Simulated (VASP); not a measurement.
Here is a VASP 6.6.1 calculation.

Contents of INCAR:

```
ALGO     = Normal         # electronic algorithm
EDIFF    = 1E-6           # SCF threshold, eV
ENCUT    = 520            # plane-wave cutoff, eV
GGA      = RE             # functional
ISIF     = 2              # what is computed and relaxed
ISMEAR   = -1             # smearing method
LASPH    = True           # aspherical terms in the spheres
LCHARG   = False          # write CHGCAR
LREAL    = False          # projectors in reciprocal space
LWAVE    = False          # write WAVECAR
NBANDS   = 10             # bands
NELM     = 100            # most SCF steps
PREC     = Accurate       # precision mode
SIGMA    = 0.1            # smearing width, eV
```

File KPOINTS:

```
k-points
0
Gamma
  17 17 17
```

POSCAR

```
Co
1.0
    0.0000000000      1.8057591226      1.8057591226
    1.8057591226      0.0000000000      1.8057591226
    1.8057591226      1.8057591226      0.0000000000
Co
1
Direct
    0.0000000000      0.0000000000      0.0000000000
```

Potentials or basis: VASP PAW PBE potentials, release 64 (Co).

Launch:

```console
$ cat potpaw_PBE.64/Co/POTCAR > POTCAR
$ mpirun -np 1 vasp_std > vasp.out
```

What does it give for the pressure?

-20.3 GPa.

Caveat: the PAW data sets were made with another functional, which shifts forces and pressure a little; the run has no spin polarisation. Spin polarisation is off, so any magnetic state and its effect on volume and gap are missing.

Cost: the revPBE single point behind this took 38 s on one MPI rank of Intel Xeon 8259CL. The host was shared with other jobs, which can slow a run.
